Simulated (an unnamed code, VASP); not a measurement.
## WS2: VASP beside the unnamed code

The input POSCAR:

```
WS2
1.0
    3.1167048096      0.0000000000      0.0000000000
   -1.5583524048      2.6991455412      0.0000000000
    0.0000000000      0.0000000000     30.8325707176
W S
1 2
Direct
    0.3333333333      0.6666666667      0.2918991116
    0.6666666667      0.3333333333      0.3431909573
    0.6666666667      0.3333333333      0.2406072659
```

INCAR.step1

```
SYSTEM = WS2
ALGO = Normal
DIPOL = 0.5 0.5 0.292
EDIFF = 1E-4
ENCUT = 520
GGA = PE
IDIPOL = 3
ISMEAR = 0
LASPH = .TRUE.
LCHARG = .FALSE.
LDIPOL = .TRUE.
LREAL = .FALSE.
LWAVE = .TRUE.
NBANDS = 20
NELM = 100
PREC = Accurate
SIGMA = 0.01
```

Contents of INCAR.step2:

```
SYSTEM = WS2
ALGO = Normal
DIPOL = 0.5 0.5 0.292
EDIFF = 1E-6
ENCUT = 520
IDIPOL = 3
ISIF = 2
ISMEAR = 0
ISTART = 1
LASPH = .TRUE.
LCHARG = .FALSE.
LDIPOL = .TRUE.
LMIXTAU = .TRUE.
LREAL = .FALSE.
LWAVE = .FALSE.
METAGGA = R2SCAN
NBANDS = 20
NELM = 100
PREC = Accurate
SIGMA = 0.01
```

KPOINTS

```
k-points
0
G
  12 12 1
  0 0 0
```

Input for the unnamed code:

```yaml
crystal:
  lattice:
    - [3.1167048096, 0.0, 0.0]
    - [-1.5583524048, 2.6991455412, 0.0]
    - [0.0, 0.0, 30.8325707176]
  atoms:
    - { symbol: W, position: [0.3333333333, 0.6666666667, 0.2918991116] }
    - { symbol: S, position: [0.6666666667, 0.3333333333, 0.3431909573] }
    - { symbol: S, position: [0.6666666667, 0.3333333333, 0.2406072659] }
  periodic: [true, true, false]
kpoints:
  mp_grid: { grid: [12, 12, 1] }
  band_path:
    path:
      - [0.0, 0.0, 0.0]
      - [0.5, 0.0, 0.0]
      - [0.3333333333, 0.3333333333, 0.0]
      - [0.166667, 0.166667, 0.0]
    npoints: 1
hamiltonian:
  xc: r2scan
scf:
  occupations: { method: fixed }
  n_extra_bands: 4
output:
  forces: true
  stress: true
  eigenvalues: true
```

Change from the starting cell: hydrostatic strain -2.0%.

Alike in both runs: task single point; functional r2SCAN; k mesh 12 × 12 × 1; no spin polarisation.

|  | VASP | unnamed code |
| --- | --- | --- |
| version | VASP 6.6.1 | unnamed code |
| potentials or method | VASP PAW PBE potentials, release 64 (W_sv, S) | plane waves, PAW |
| plane-wave cutoff (eV) | 520 | 500 |
| occupations | gaussian, width 0.01 eV | fixed |
| valence electrons in the cell | 26 | 26 |

|  | VASP | unnamed code | unnamed code less VASP |
| --- | --- | --- | --- |
| gap on the k mesh at the Fermi level (eV) | 2.12 | 2.13 | +0.007 |
| rms of the force components (eV/Å) | 0.013 | 0.001 | -0.0123 |

VASP's potentials were made for PBE, not for r2SCAN. Atom by atom the forces differ by 0.012 eV/Å (rms over components).

Spin-orbit coupling is off throughout.

Time and hardware:

- unnamed code: 8.9 s of wall time on 2 threads of an AMD EPYC 7R13 (Zen 3), started by `dft run input.yaml --threads 2 --pin off --max-ram 20275MiB --backend cpu --events-out ev --progress --plain --runs-dir out`.

Each run was timed once on a host shared with other jobs, which can slow it. A run may also have computed things that aren't shown. The unnamed code was a development build. These times show the scale of the cost.
